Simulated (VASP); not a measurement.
KNbO2:

```
K Nb O
1.0
     3.51508    0.00000    0.00000
    -1.75754    3.04415    0.00000
     0.00000    0.00000    6.91849
K Nb O
1 1 2
Direct
  0.66667 0.33333 0.85929
  0.66667 0.33333 0.23904
  0.33333 0.66667 0.91870
  0.00000 0.00000 0.62061
```

The cell was built from a structure type or drawn by symmetry, and may not be a known phase.

```yaml
Program: VASP 6.6.1
Task: relaxation of cell and atoms
Functional: PBE
Potentials_or_basis: VASP PAW PBE potentials, release 64 (K_sv, Nb_sv, O)
Cutoff: 600 eV
k_mesh: 6 × 6 × 4
Occupations: gaussian, width 0.1 eV
Spin: collinear spin, zero start
Starting_moments: "[0.0, 0.0, 0.0, 0.0] μB"
```

At the start: pressure 1.0 GPa; volume 18.51 Å³/atom.

Q: Where does the relaxation end?

A: Over 24 steps the energy falls by 3297.7 meV/atom and the volume is 13.18 Å³/atom (-28.8 %); space group P3m1 (No. 156, to 0.1 Å) before, P-3m1 (No. 164, to 0.1 Å); moment 0.00 μB per cell.

Step by step:
```csv
step,energy change (eV),largest force (eV/Å),pressure (GPa),volume (Å³)
1,0.0000,6.0184,1.03,74.03
2,-3.9171,5.8984,-11.54,74.84
3,-6.2075,3.8469,-17.21,74.27
4,-8.5236,3.5213,-12.90,64.25
5,-9.1626,5.6958,-0.13,57.32
6,-10.9667,2.4980,25.40,51.02
7,-11.0003,2.5534,21.59,51.59
8,-12.0609,1.8259,0.09,58.75
9,-12.1457,1.8751,-4.83,61.30
10,-12.1491,1.9416,-6.03,62.02
11,-12.5493,1.3791,-5.75,60.94
12,-12.7692,1.2708,-4.79,59.68
13,-12.3158,5.2711,1.42,56.68
14,-12.8022,1.3811,-4.58,59.28
15,-12.8101,1.5428,-4.20,58.97
16,-13.0120,1.3388,-1.27,55.81
17,-13.0744,0.9154,2.22,53.15
18,-13.1678,0.3457,-1.99,53.30
19,-13.1678,0.3521,-2.01,53.30
20,-13.1866,0.0364,1.71,52.06
21,-13.1891,0.1113,0.72,52.37
22,-13.1905,0.0763,-0.19,52.74
23,-13.1905,0.0745,-0.11,52.71
24,-13.1909,0.0222,0.10,52.71
```

Final structure:
```
K Nb O
1.0
     3.03010    0.00000    0.00000
    -1.51505    2.62414    0.00000
     0.00000    0.00000    6.62873
K Nb O
1 1 2
Direct
  0.66667 0.33333 0.78411
  0.66667 0.33333 0.28455
  0.33333 0.66667 0.08581
  0.00000 0.00000 0.48316
```

Caveat: the volume moved by over 15 % at a fixed basis, so the end points are rough.

The PBE cell relaxation behind this (4 atoms in its input) needed 52 min of wall time on one MPI rank of AMD EPYC 7R13. Launch command: `mpirun -np 1 vasp_std > vasp.out`. The host was shared, so the time is rough.
